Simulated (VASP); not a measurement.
A run of VASP 6.6.1 is set up as follows.

The input INCAR:

```
SYSTEM = PtS2
  ALGO = Normal
  EDIFF = 1E-6
  ENCUT = 500
  GGA = RE
  GGA_COMPAT = .FALSE.
  ISIF = 2
  ISMEAR = 0
  IVDW = 13
  LASPH = .TRUE.
  LCHARG = .FALSE.
  LREAL = .FALSE.
  LWAVE = .FALSE.
  NBANDS = 18
  NELM = 120
  PREC = Accurate
  SIGMA = 0.05
```

KPOINTS

```
k-points
0
G
  8 8 6
  0 0 0
```

Contents of POSCAR:

```
PtS2
1.0
    3.5764884090      0.0000000001      0.0000000000
   -1.7882442046      3.0973298185      0.0000000000
    0.0000000000      0.0000000000      4.5220905185
Pt S
1 2
Direct
    0.0000000000      0.0000000000      0.0000000000
    0.3333333333      0.6666666667      0.2669294535
    0.6666666667      0.3333333333      0.7330705465
```

Potentials or basis: VASP PAW PBE potentials, release 64 (Pt, S).

Command:

```sh
$ cat potpaw_PBE.64/Pt/POTCAR potpaw_PBE.64/S/POTCAR > POTCAR
$ mpirun -np 1 vasp_std > vasp.out
```

(1) Predict the band gap on the k mesh.

(2) Estimate the pressure.

(3) Predict the largest force.

(4) What does it give for the dispersion energy per atom?

## Answers

(1) zero (bands 11 and 12 overlap by 0.09 eV).

(2) -1.1 GPa.

(3) 0.058 eV/Å.

(4) -0.894 eV.

Caveat: the PAW data sets were made with another functional, which shifts forces and pressure a little; spin-orbit coupling is left out, which moves the levels of the heavy elements.

The revPBE+D4 single point behind this (3 atoms in its input) needed 72 s of wall time on one MPI rank of Intel Xeon (Emerald Rapids). The host was shared, so the time is rough.
